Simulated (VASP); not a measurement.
Input of a VASP 6.6.1 run:

File INCAR:

```
ALGO = Normal
EDIFF = 1E-7
ENCUT = 520
GGA = PS
ISIF = 2
ISMEAR = 0
LASPH = T
LCHARG = T
LELF = T
LREAL = F
LVHAR = T
LWAVE = F
NBANDS = 42
NELM = 80
PREC = Accurate
SIGMA = 0.1
```

KPOINTS

```
k-points
0
Gamma
  10 10 7
```

The input POSCAR:

```
NbSi2
1.0
    4.7681861851      0.0000000000      0.0000000000
   -2.3840930926      4.1293703663      0.0000000000
    0.0000000000      0.0000000000      6.5742512664
Nb Si
3 6
Direct
    0.5000000000      0.0000000000      0.5000000000
    0.5000000000      0.5000000000      0.8333333333
    0.0000000000      0.5000000000      0.1666666667
    0.1596860082      0.3193720163      0.5000000000
    0.8403139918      0.1596860082      0.8333333333
    0.6806279837      0.8403139918      0.1666666667
    0.8403139918      0.6806279837      0.5000000000
    0.1596860082      0.8403139918      0.8333333333
    0.3193720163      0.1596860082      0.1666666667
```

Potentials or basis: VASP PAW PBE potentials, release 64 (Nb_sv, Si).

The run is started by

```sh
$ cat potpaw_PBE.64/Nb_sv/POTCAR potpaw_PBE.64/Si/POTCAR > POTCAR
$ mpirun -np 1 vasp_std > vasp.out
```

(1) What does it give for the pressure?

(2) Estimate the band gap on the k mesh.

## Answers

(1) -0.1 GPa.

(2) zero (an odd number of electrons rules out a gap without spin polarisation).

Caveat: the PAW data sets were made with another functional, which shifts forces and pressure a little; an odd number of electrons without spin polarisation forces a metal; a magnetic or distorted state may lie lower.

Cost: the PBEsol single point behind this (9 atoms in its input) took 4.2 min on one MPI rank of AMD EPYC 9R45 (Zen 5). The host was shared with other jobs, which can slow a run.
